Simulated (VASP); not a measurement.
# Pd (Fm-3m) in VASP: a series of runs, part 2 of 3

VASP 6.6.1. Earlier steps stand in the parts before.

### 3 Single point, PBE+U, collinear spin (15.34 Å³/atom)

This run uses another cell than the first one, of 15.34 Å³/atom.

Input file INCAR:

```
SYSTEM = Pd
PREC     = Accurate       ! precision mode
ENCUT    = 500            ! plane-wave cutoff, eV
EDIFF    = 1E-6           ! SCF threshold, eV
ISMEAR   = 0              ! smearing method
SIGMA    = 0.05           ! smearing width, eV
LREAL    = .False.        ! projectors in reciprocal space
LASPH    = .True.         ! aspherical terms in the spheres
NELM     = 200            ! most SCF steps
ALGO     = Normal         ! electronic algorithm
ISIF     = 2              ! what is computed and relaxed
LWAVE    = .False.        ! write WAVECAR
LCHARG   = .False.        ! write CHGCAR
ISPIN    = 2              ! spin polarisation
MAGMOM   = 1              ! initial moments
LORBIT   = 11             ! projections on sites
NUPDOWN  = 1.0            ! fixed moment
LMAXMIX  = 4              ! l up to which the mixer works
LDAU     = .True.         ! DFT+U
LDAUTYPE = 2            
LDAUL    = 2              ! shell
LDAUU    = 7              ! U, eV
LDAUJ    = 0            
LDAUPRINT= 1            
GGA      = PE             ! functional
NBANDS   = 15             ! bands
GGA_COMPAT= .False.
```

Input file KPOINTS:

```
Automatic mesh
0
Gamma
  12 12 12
  0 0 0
```

Input file POSCAR:

```
Pd
1.0
    0.0000000000      1.9721147795      1.9721147795
    1.9721147795      0.0000000000      1.9721147795
    1.9721147795      1.9721147795      0.0000000000
Pd
1
Direct
    0.0000000000      0.0000000000      0.0000000000
```

Potentials or basis: VASP PAW PBE potentials, release 64 (Pd).

Run with:

```sh
$ cat potpaw_PBE.64/Pd/POTCAR > POTCAR
$ mpirun -np 1 vasp_std > vasp.out
```

Wall time 62 s (1 thread of Intel Xeon 8259CL, shared host); peak memory 0.15 GiB.

Results (log left out):

* Free energy: -1.2960 eV
* Pressure: -10.2 GPa
* Net moment: 1.00 μB per cell
* Site moments: Pd +1.07 μB
* Valence electrons inside the program's atomic spheres: Pd 9.81

Eigenvalues of the final occupation matrices:
```
    site  spin  trace               eigenvalues
site 1 d     1   5.00  1.00 1.00 1.00 1.00 1.00
site 1 d     2   4.08  0.72 0.72 0.72 0.96 0.96
```

Caveat: the cell stands under tension; the total moment is fixed, so each spin has its own Fermi level; the U is typed as a test and isn't derived for this compound.

### 4 Single point, r2SCAN+U, collinear spin

Input file POSCAR:

```
Pd
1.0
    2.7527666992      0.0000000000      0.0000000000
    1.3763833496      2.3839658922      0.0000000000
    1.3763833496      0.7946552974      2.2476245980
Pd
1
Direct
    0.0000000000      0.0000000000      0.0000000000
```

Input file INCAR.step1:

```
PREC = Accurate ; ENCUT = 550
ISMEAR = -1 ; SIGMA = 0.1
LREAL = False ; LASPH = True
NELM = 200 ; ISPIN = 2
MAGMOM = 1 ; NUPDOWN = 1.0
LMAXMIX = 4 ; LDAU = True
LDAUTYPE = 2 ; LDAUL = 2
LDAUU = 8 ; LDAUJ = 0
NBANDS = 15 ; GGA = PE
ALGO = Normal ; EDIFF = 1E-5
LWAVE = True ; LCHARG = False
GGA_COMPAT = False
```

Input file INCAR.step2:

```
PREC = Accurate ; ENCUT = 550
EDIFF = 1E-6 ; ISMEAR = -1
SIGMA = 0.1 ; LREAL = False
LASPH = True ; NELM = 200
ALGO = Normal ; ISIF = 2
LWAVE = False ; LCHARG = False
ISPIN = 2 ; MAGMOM = 1
LORBIT = 11 ; NUPDOWN = 1.0
LMAXMIX = 4 ; LDAU = True
LDAUTYPE = 2 ; LDAUL = 2
LDAUU = 8 ; LDAUJ = 0
LDAUPRINT = 1 ; METAGGA = R2SCAN
LMIXTAU = True ; NBANDS = 15
ISTART = 1 ; GGA_COMPAT = False
```

Input file KPOINTS:

```
regular mesh
0
Gamma
  12 12 12
```

Potentials or basis: VASP PAW PBE potentials, release 64 (Pd).

Run with:

```sh
$ cat potpaw_PBE.64/Pd/POTCAR > POTCAR
$ cp INCAR.step1 INCAR
$ mpirun -np 1 vasp_std > vasp.out
$ cp INCAR.step2 INCAR
$ mpirun -np 1 vasp_std > vasp.out
```

OUTCAR:

```text
PREC = Accurate
   ENCUT = 550
   EDIFF = 1E-6
   ISMEAR = -1
   LREAL = False
   LASPH = True
   NELM = 200
   ISIF = 2
   ISPIN = 2
   LORBIT = 11
   NUPDOWN = 1.0
   METAGGA = R2SCAN
   ISTART = 1

 ion  position               nearest neighbor table
   1  0.000  0.000  0.000-

  LATTYP: Found a face centered cubic cell.
 ALAT       =     3.8930000001

  Lattice vectors:

 A1 = (   2.7527666992,   0.0000000000,   0.0000000000)
 A2 = (   1.3763833496,   2.3839658922,   0.0000000000)
 A3 = (   1.3763833496,   0.7946552974,   2.2476245980)

Analysis of symmetry for initial positions (statically):
=====================================================================
 Subroutine PRICEL returns:
 Original cell was already a primitive cell.

 Routine SETGRP: Setting up the symmetry group for a
 face centered cubic supercell.

 Subroutine GETGRP returns: Found 48 space group operations
 (whereof 48 operations were pure point group operations)
[... 228 lines left out ...]
      5       3.7878      1.00000
      6       3.7878      1.00000
      7      27.5904      0.00000
      8      31.7767      0.00000
      9      31.7767      0.00000
     10      31.7767      0.00000
     11      32.4814      0.00000
     12      32.4814      0.00000
[... 841 lines left out ...]
      4       6.4172      0.99998
      5       7.5641      0.32384
      6      13.2150      0.00000
      7      17.2271      0.00000
      8      25.0403      0.00000
      9      28.9268      0.00000
     10      29.5051      0.00000
     11      34.3806      0.00000
     12      36.1037      0.00000
     13      36.3410      0.00000
     14      43.4665      0.00000
     15      44.2959      0.00000

 [... further k-points ...]

------------------------ aborting loop because EDIFF is reached ----------------------------------------

  FORCE on cell =-STRESS in cart. coord.  units (eV):
  Direction    XX          YY          ZZ          XY          YZ          ZX
  --------------------------------------------------------------------------------------
  -------------------------------------------------------------------------------------
  Total       -1.2174785     -1.2174785     -1.2174785     -0.0000000      0.0000000      0.0000000
  in kB     -132.2448133   -132.2448133   -132.2448133     -0.0000000      0.0000000      0.0000000
  external PRESSURE =    -132.2448133 kB  Pullay stress =       0.0000000 kB

 VOLUME and BASIS-vectors are now :
 -----------------------------------------------------------------------------
  energy-cutoff  :      550.00
  volume of cell :       14.75
      direct lattice vectors                 reciprocal lattice vectors
     2.752766699  0.000000000  0.000000000     0.363270887 -0.209734544 -0.148304719
     1.376383350  2.383965892  0.000000000     0.000000000  0.419469089 -0.148304719
     1.376383350  0.794655297  2.247624598     0.000000000  0.000000000  0.444914156

 POSITION                                       TOTAL-FORCE (eV/Angst)
 -----------------------------------------------------------------------------------
      0.00000      0.00000      0.00000        -0.000000      0.000000      0.000000
 -----------------------------------------------------------------------------------
    total drift:                               -0.000000     -0.000000      0.000000

  FREE ENERGIE OF THE ION-ELECTRON SYSTEM (eV)
  ---------------------------------------------------
  free  energy   TOTEN  =       -18.8369986822 eV

  energy  without entropy=      -18.8095387216  energy(sigma->0) =      -18.82326870

 total charge

# of ion       s       p       d       tot
------------------------------------------
    1        0.438   0.359   9.187   9.984

 magnetization (x)

# of ion       s       p       d       tot
------------------------------------------
    1        0.081   0.088   0.916   1.085
```

OUTCAR.step1:

```text
PREC = Accurate
   ENCUT = 550
   ISMEAR = -1
   LREAL = False
   LASPH = True
   NELM = 200
[... 1107 lines left out ...]
 POSITION                                       TOTAL-FORCE (eV/Angst)
 -----------------------------------------------------------------------------------
      0.00000      0.00000      0.00000         0.000000     -0.000000      0.000000
 -----------------------------------------------------------------------------------
    total drift:                                0.000000     -0.000000      0.000000

  FREE ENERGIE OF THE ION-ELECTRON SYSTEM (eV)
  ---------------------------------------------------
  free  energy   TOTEN  =        -1.0550035490 eV

  energy  without entropy=       -1.0263763310  energy(sigma->0) =       -1.04068994
```

OSZICAR.step1:

```text
N       E                     dE             d eps       ncg     rms          rms(c)
DAV:   1     0.531627655218E+02    0.53163E+02   -0.48188E+03  4344   0.619E+02
DAV:   2    -0.306606579019E-01   -0.53193E+02   -0.50675E+02  5643   0.165E+02
DAV:   3    -0.969177328074E+00   -0.93852E+00   -0.93665E+00  5692   0.220E+01
DAV:   4    -0.971852160551E+00   -0.26748E-02   -0.26747E-02  5248   0.124E+00
DAV:   5    -0.971867833769E+00   -0.15673E-04   -0.15674E-04  5720   0.855E-02    0.159E+01
DAV:   6    -0.852625093629E+00    0.11924E+00   -0.12958E+00  5335   0.642E+00    0.699E+00
DAV:   7    -0.968839729211E+00   -0.11621E+00   -0.42020E-01  5160   0.291E+00    0.414E+00
DAV:   8    -0.101473161293E+01   -0.45892E-01   -0.47294E-02  5189   0.133E+00    0.222E+00
DAV:   9    -0.105432439432E+01   -0.39593E-01   -0.11936E-01  4845   0.228E+00    0.591E-01
DAV:  10    -0.105467168854E+01   -0.34729E-03   -0.20673E-03  5678   0.327E-01    0.377E-01
DAV:  11    -0.105484601474E+01   -0.17433E-03   -0.96807E-04  5251   0.248E-01    0.176E-01
DAV:  12    -0.105499808750E+01   -0.15207E-03   -0.41739E-04  5384   0.139E-01    0.452E-02
DAV:  13    -0.105500354900E+01   -0.54615E-05   -0.15538E-05  5046   0.277E-02
   1 F= -.10550035E+01 E0= -.10406899E+01  d E =-.286272E-01  mag=     1.0000
```

Run time: 2.9 min. Hardware: 1 thread of Intel Xeon 8259CL, shared host; peak memory 0.17 GiB.

What came out:

| Quantity | Value |
| --- | --- |
| Free energy | -18.8370 eV |
| Pressure | -13.2 GPa |
| Net moment | 1.00 μB per cell |
| Site moments | Pd +1.08 μB |
| Valence electrons inside the program's atomic spheres | Pd 9.98 |

Eigenvalues of the final occupation matrices:
| site | spin | trace | eigenvalues |
| --- | --- | --- | --- |
| site 1 d | 1 | 5.09 | 1.02 1.02 1.02 1.02 1.02 |
| site 1 d | 2 | 4.17 | 0.73 0.73 0.73 0.99 0.99 |

Caveat: the cell stands under tension; the PAW data sets were made with another functional, which shifts forces and pressure a little; the total moment is fixed, so each spin has its own Fermi level; the U is typed as a test and isn't derived for this compound.

### 5 Elastic constants, RPBE+D3(BJ) (18.44 Å³/atom)

This run uses another cell than the first one, of 18.44 Å³/atom.

Input file INCAR:

```
SYSTEM = Pd
  ALGO = Normal
  EDIFF = 1E-8
  ENCUT = 500
  GGA = RP
  GGA_COMPAT = .FALSE.
  IBRION = 6
  ISIF = 3
  ISMEAR = 0
  IVDW = 12
  LASPH = .TRUE.
  LCHARG = .FALSE.
  LREAL = .FALSE.
  LWAVE = .FALSE.
  NELM = 120
  NFREE = 2
  NSW = 1
  POTIM = 0.015
  PREC = Accurate
  SIGMA = 0.1
```

Input file KPOINTS:

```
k-points
0
G
  7 7 7
  0 0 0
```

Input file POSCAR:

```
Pd
1.0
    0.0000000000      2.0968035600      2.0968035600
    2.0968035600      0.0000000000      2.0968035600
    2.0968035600      2.0968035600      0.0000000000
Pd
1
Direct
    0.0000000000      0.0000000000      0.0000000000
```

Run with:

```sh
$ cat potpaw_PBE.64/Pd/POTCAR > POTCAR
$ mpirun -np 1 vasp_std > vasp.out
```

Wall time 72 s (1 thread of AMD EPYC 9R45 (Zen 5), shared host); peak memory 0.15 GiB.

It converged, with:

```
Elastic constants C11, C12, C44 : 18, 2, 36 GPa
Voigt bulk modulus              : 7 GPa
Dispersion energy per atom      : -2.660 eV
```

Elastic tensor in Voigt notation (GPa, in the Cartesian axes of the cell as first typed):
```
18  2  2  0  0  0
 2 18  2  0  0  0
 2  2 18  0  0  0
 0  0  0 36  0  0
 0  0  0  0 36  0
 0  0  0  0  0 36
```

Clamped-ion elastic tensor (GPa):
```
18  2  2  0  0  0
 2 18  2  0  0  0
 2  2 18  0  0  0
 0  0  0 36  0  0
 0  0  0  0 36  0
 0  0  0  0  0 36
```

Pressure term: the cell is under a tension of 45.0 GPa (a pressure of −45.0 GPa), the mean of the first three numbers on OUTCAR's first "in kB" line. That line isn't among those quoted here. By the convention of its IBRION = 6 tables, VASP leaves the pressure out of the nine constants of the upper-left block (C11, C12, …, C33). The slopes of stress against strain, which give the moduli and decide stability, include it. So 45.0 GPa was taken from those nine, and the others, such as C44, are unchanged. That makes C11 18 GPa in place of 63, and the Voigt bulk modulus 7 GPa in place of 52.

Caveat: the k points lie up to 0.37 Å⁻¹ apart; the cell is under stress, which shifts elastic constants; three body term missing; the PAW data sets were made with another functional, which shifts forces and pressure a little.

(Part 2 of 3 ends here.)
